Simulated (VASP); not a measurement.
Input of a VASP 6.6.1 run:

INCAR

```
PREC = Accurate
ENCUT = 400
EDIFF = 1E-6
ISMEAR = 0
SIGMA = 0.05
LREAL = False
LASPH = True
NELM = 200
ALGO = Normal
ISIF = 2
LWAVE = False
LCHARG = True
ISPIN = 2
MAGMOM = 1 0 0 1 0 0 0 0 0 0
LORBIT = 11
LDIPOL = True
IDIPOL = 3
DIPOL = 0.5 0.5 0.500
GGA = PS
LELF = True
LVHAR = True
LVACPOTAV = True
NBANDS = 61
GGA_COMPAT = False
NELMDL = -8
```

The input KPOINTS:

```
regular mesh
0
Gamma
  7 5 1
```

File POSCAR:

```
Sn2S3
1.0
    3.6513143021      0.0000000000      0.0000000000
    0.0000000000      6.0589189091      0.0000000000
    0.0000000000      0.0000000000     24.4863928284
Sn S
4 6
Direct
    0.5000000000      0.0000000000      0.3062925623
    0.0000000000      0.0000000000      0.4354308541
    0.5000000000      0.0000000000      0.5645691459
    0.0000000000      0.0000000000      0.6937074377
    0.0000000000      0.2432430384      0.3493386595
    0.5000000000      0.7567569616      0.3923847568
    0.5000000000      0.2432430384      0.4784769514
    0.0000000000      0.7567569616      0.5215230486
    0.0000000000      0.2432430384      0.6076152432
    0.5000000000      0.7567569616      0.6506613405
```

Potentials or basis: VASP PAW PBE potentials, release 64 (Sn_d, S).

Launch:

```sh
$ cat potpaw_PBE.64/Sn_d/POTCAR potpaw_PBE.64/S/POTCAR > POTCAR
$ mpirun -np 1 vasp_std > vasp.out
```

Task: Predict the band gap on the k mesh.

Result: 1.56 eV (least direct gap 1.64 eV).

Task: What does it give for the net moment?

Result: 0.00 μB per cell.

Task: Estimate the largest force.

Result: 0.223 eV/Å.

Forces on the atoms (eV/Å):
```
Sn   0.000  0.008 -0.223
Sn   0.000  0.005  0.136
Sn   0.000 -0.005 -0.136
Sn   0.000 -0.008  0.223
S    0.000 -0.019  0.028
S    0.000  0.013  0.102
S    0.000 -0.034  0.020
S    0.000  0.034 -0.020
S    0.000 -0.013 -0.102
S    0.000  0.019 -0.028
```

Caveat: the PAW data sets were made with another functional, which shifts forces and pressure a little; spin-orbit coupling is left out, which moves the levels of the heavy elements.

Cost: the PBEsol single point behind this (10 atoms in its input) needed 40 min of wall time on one MPI rank of virtual AMD Turin. The host was shared, so the time is rough.
